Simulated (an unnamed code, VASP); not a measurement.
## CdGeAs2: VASP beside the unnamed code

Contents of POSCAR:

```
CdGeAs2
1.0
    4.0763717154      0.0000000000      0.0000000000
    0.0000000000      4.0763717154      0.0000000000
    0.0000000000      0.0000000000      6.1183213173
Cd As Ge
1 2 1
Direct
    0.0000000000      0.0000000000      0.0000000000
    0.0000000000      0.5000000000      0.2672334420
    0.5000000000      0.0000000000      0.7327665580
    0.5000000000      0.5000000000      0.5000000000
```

The input INCAR.step1:

```
SYSTEM = CdGeAs2
  PREC = Accurate
  ENCUT = 410
  EDIFF = 1E-5
  ISMEAR = -1
  SIGMA = 0.02
  LREAL = .False.
  LASPH = .True.
  NELM = 120
  ALGO = Normal
  ISIF = 2
  LWAVE = .True.
  LCHARG = .False.
  NBANDS = 26
  GGA = PE
  GGA_COMPAT = .False.
```

Contents of INCAR.step2:

```
SYSTEM = CdGeAs2
  PREC = Accurate
  ENCUT = 410
  EDIFF = 1E-6
  ISMEAR = -1
  SIGMA = 0.02
  LREAL = .False.
  LASPH = .True.
  NELM = 120
  ALGO = Normal
  ISIF = 2
  LWAVE = .False.
  LCHARG = .False.
  GGA = PE
  LHFCALC = .True.
  AEXX = 0.25
  PRECFOCK = Normal
  NBANDS = 26
  ISTART = 1
  GGA_COMPAT = .False.
```

KPOINTS

```
regular mesh
0
Gamma
  4 4 4
  0 0 0
```

Input for the unnamed code:

```yaml
crystal:
  lattice:
    - [4.0763717154, 0.0, 0.0]
    - [0.0, 4.0763717154, 0.0]
    - [0.0, 0.0, 6.1183213173]
  atoms:
    - { symbol: Cd, position: [0.0, 0.0, 0.0] }
    - { symbol: As, position: [0.0, 0.5, 0.267233442] }
    - { symbol: Ge, position: [0.5, 0.5, 0.5] }
    - { symbol: As, position: [0.5, 0.0, 0.732766558] }
kpoints:
  mp_grid: { grid: [4, 4, 4] }
hamiltonian:
  xc: pbe0
scf:
  occupations: { method: fermi_dirac, width: 0.02 }
  n_extra_bands: 5
output:
  forces: true
  stress: true
  eigenvalues: true
```

Alike in both runs: task single point; functional PBE0; k mesh 4 × 4 × 4; occupations fermi-dirac, width 0.02 eV; no spin polarisation.

```csv
,VASP,unnamed code
version,VASP 6.6.1,unnamed code
potentials or method,"VASP PAW PBE potentials, release 64 (Cd, As, Ge_d)","plane waves, PAW"
plane-wave cutoff (eV),410,420
valence electrons in the cell,36,64
```

|  | VASP | unnamed code | unnamed code less VASP |
| --- | --- | --- | --- |
| rms of the force components (eV/Å) | 0.050 | 0.046 | -0.0045 |

With one functional, cell and mesh, what is left measures potentials, basis and numerics. VASP's potentials hold 36 valence electrons a cell and the unnamed code's 64, so a difference there can come from the potentials and not from the codes. The unnamed code's warnings: filled band counts differ across k points, stress exchange threshold loose, stress scf threshold loose.

The k mesh is coarse, so the values compare programs but aren't converged.
